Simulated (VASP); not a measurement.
The system is TePtS, a slab with vacuum.

```
Pt S Te
1.0
     3.77339    0.00000    0.00000
    -1.88669    3.26785    0.00000
     0.00000    0.00000   30.10577
Pt S Te
1 1 1
Direct
  0.00000 0.00000 0.30152
  0.33333 0.66667 0.34150
  0.66667 0.33333 0.25382
```

Base run:

```yaml
Program: VASP 6.6.1
Functional: r2SCAN
Potentials_or_basis: VASP PAW PBE potentials, release 64 (Pt, S, Te)
Cutoff: 520 eV
k_mesh: 12 × 12 × 1
Occupations: gaussian, width 0.01 eV
Spin: no spin polarisation
```

Its results: band gap on the k mesh 1.10 eV, indirect (least direct gap 1.57 eV); largest force 0.022 eV/Å.

The run is repeated on the same cell with these changes: functional from r2SCAN to PBE; occupations from gaussian, width 0.01 eV to fermi-dirac, width 0.02 eV. What comes out?

Band gap on the k mesh 0.96 eV, indirect (least direct gap 1.38 eV); largest force 0.222 eV/Å.

Caveats: spin-orbit coupling is left out, which moves the levels of the heavy elements; the PAW data sets were made with another functional, which shifts forces and pressure a little (some runs).

A k mesh can miss the band edges.

Wall-clock times with 3 atoms in the input: PBE single point, 3.6 min; r2SCAN single point, 18 min. They ran on one MPI rank of Intel Xeon 6975P-C. Launch command: `mpirun -np 1 vasp_std > vasp.out`. Each time covers all that its run computed. The hosts were shared, so the times are rough.
